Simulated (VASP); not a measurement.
## ZnS: single point with r2SCAN

Crystal: ZnS.

```xyz
6
Lattice="1.9036 1.0991 9.3541 -1.9036 1.0991 9.3541 0.0000 -2.1981 9.3541" Properties=species:S:1:pos:R:3 pbc="T T T"
Zn    0.0000    0.0000   28.0618
Zn    0.0000    0.0000    6.2378
Zn    0.0000    0.0000   12.4761
S     0.0000    0.0000    2.4115
S     0.0000    0.0000   14.8871
S     0.0000    0.0000    8.6450
```

This cell differs from its parent crystal: all S atoms moved +0.075 Å, as atom 4 along Cartesian [0 0 1].

* Program: VASP 6.6.1
* Task: single point
* Functional: r2SCAN
* Potentials or basis: VASP PAW PBE potentials, release 64 (Zn, S)
* Cutoff: 520 eV
* k mesh: 6 × 6 × 6
* Occupations: gaussian, width 0.05 eV
* Spin: no spin polarisation
* Dipole correction: no
* Further INCAR settings: ALGO = Normal; EDIFF = 1e-06; NBANDS = 36

The pressure is 0.3 GPa and the largest force is 0.371 eV/Å. The band gap on the k mesh is 2.78 eV.

Forces on the atoms (eV/Å):
```
Zn   0.000  0.000  0.367
Zn   0.000  0.000  0.368
Zn   0.000  0.000  0.366
S    0.000  0.000 -0.367
S    0.000  0.000 -0.364
S    0.000  0.000 -0.371
```

Stress tensor (GPa, compression positive):
```
 1.16  0.00  0.00
 0.00  1.16  0.00
 0.00  0.00 -1.44
```

Levels at points of the mesh, in eV from the valence-band top:
```csv
k point,band 24,band 25,band 26,band 27,band 28,band 29,band 30,band 31
"(0.00, 0.00, 0.00)",-0.68,-0.04,-0.04,0.00,2.78,3.74,3.90,6.80
"(0.50, 0.00, 0.00)",-2.05,-2.04,-1.23,-1.05,3.77,4.28,4.47,5.28
"(0.50, 0.50, 0.00)",-1.79,-1.41,-1.40,-1.21,3.81,3.96,4.72,5.40
"(0.50, 0.50, 0.50)",-0.27,-0.27,-0.26,-0.26,3.56,3.80,3.97,6.73
```

It took 32 min on 1 thread of Intel(R) Xeon(R) 6975P-C (Granite Rapids) (shared host), peak memory 0.84 GiB.

Caveat: the cell differs from its parent crystal (all S atoms moved +0.075 Å, as atom 4 along Cartesian [0 0 1]); the PAW data sets were made with another functional, which shifts forces and pressure a little. A k mesh can miss the band edges.
